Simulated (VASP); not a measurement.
Input of a VASP 6.6.1 run:

Contents of INCAR:

```
SYSTEM = CoSi2
PREC     = Accurate       ! precision mode
ENCUT    = 520            ! plane-wave cutoff, eV
EDIFF    = 1E-6           ! SCF threshold, eV
ISMEAR   = 1              ! smearing method
SIGMA    = 0.1            ! smearing width, eV
LREAL    = .False.        ! projectors in reciprocal space
LASPH    = .True.         ! aspherical terms in the spheres
NELM     = 120            ! most SCF steps
ALGO     = Normal         ! electronic algorithm
ISIF     = 2              ! what is computed and relaxed
LWAVE    = .False.        ! write WAVECAR
LCHARG   = .False.        ! write CHGCAR
LDIPOL   = .True.       
IDIPOL   = 3            
DIPOL    = 0.5 0.5 0.649
GGA      = PE             ! functional
NBANDS   = 16             ! bands
GGA_COMPAT= .False.      
NELMDL   = -8
```

KPOINTS

```
Automatic mesh
0
Gamma
  12 12 1
  0 0 0
```

POSCAR

```
CoSi2
1.0
    3.9524619625      0.0000000000      0.0000000000
   -1.9762309813      3.4229324670      0.0000000000
    0.0000000000      0.0000000000     19.6396807470
Si Co
2 1
Direct
    0.6666666667      0.3333333333      0.6209556246
    0.0000000000      1.0000000000      0.6739652659
    0.3333333333      0.6666666667      0.6510186176
```

Potentials or basis: VASP PAW PBE potentials, release 64 (Si, Co).

Run with:

```console
$ cat potpaw_PBE.64/Si/POTCAR potpaw_PBE.64/Co/POTCAR > POTCAR
$ mpirun -np 1 vasp_std > vasp.out
```

(1) Predict the band gap on the k mesh.

(2) Predict the largest force.

## Answers

(1) zero (an odd number of electrons rules out a gap without spin polarisation).

(2) 0.446 eV/Å.

Caveat: an odd number of electrons without spin polarisation forces a metal; a magnetic or distorted state may lie lower.

Timing: the PBE single point behind this (3 atoms in its input) took 1.7 min (wall time) on one MPI rank of Intel Xeon 8481C. The host was shared with other jobs.
